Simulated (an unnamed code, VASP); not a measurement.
One calculation of LiOsRu3, two programs

```
Li Ru Os
1.0
     3.87926    0.00000    0.00000
     0.00000    3.87926    0.00000
     0.00000    0.00000    5.54956
Li Ru Os
1 3 1
Direct
  0.00000 0.00000 0.91455
  0.50000 0.50000 0.08364
  0.00000 0.50000 0.39387
  0.50000 0.00000 0.39387
  0.50000 0.50000 0.67407
```

Alike in both runs: task relaxation of cell and atoms; functional PBE; k mesh 10 × 10 × 8; occupations gaussian, width 0.1 eV; no spin polarisation.

|  | VASP | unnamed code |
| --- | --- | --- |
| version | VASP 6.6.1 | unnamed code |
| potentials or method | VASP PAW PBE potentials, release 64 (Li_sv, Ru_pv, Os) | scalar-relativistic, plane waves, PAW |
| plane-wave cutoff (eV) | 600 | 420 |
| valence electrons in the cell | 53 | 67 |

```tsv
	VASP	unnamed code	unnamed code less VASP
gap on the k mesh at the Fermi level, each at its own relaxed structure (eV)	none	none	-
relaxed volume (Å³/atom)	16.74	16.75	+0.002
relaxed length of the cell vector where the two differ most in proportion (Å)	5.559	5.546	-0.0123
```

A gap of «none» marks a metal or a gap that the smearing closes. VASP's potentials hold 53 valence electrons a cell and the unnamed code's 67, so a difference there can come from the potentials and not from the codes.

Spin-orbit coupling is off throughout. Noted on VASP's run: the cutoff is under 1.25 times that of the potentials, so the pressure is a little rough.

Time and hardware:

|  | VASP | unnamed code |
| --- | --- | --- |
| wall time | not given | 200 s |
| run on | 1 core | 1 thread |
| processor | Intel Xeon 8259CL | Arm Neoverse V1 |
| launch command | `mpirun -np 1 vasp_std > vasp.out` | `dft run input.yaml --threads 1 --pin off --max-ram 2560MiB --backend cpu --events-out ev --progress --plain --runs-dir out` |

Each time is that of a single run on a shared host, so it is rough. The unnamed code's time covers its whole relaxation, of 5 steps. The unnamed code was a development build.
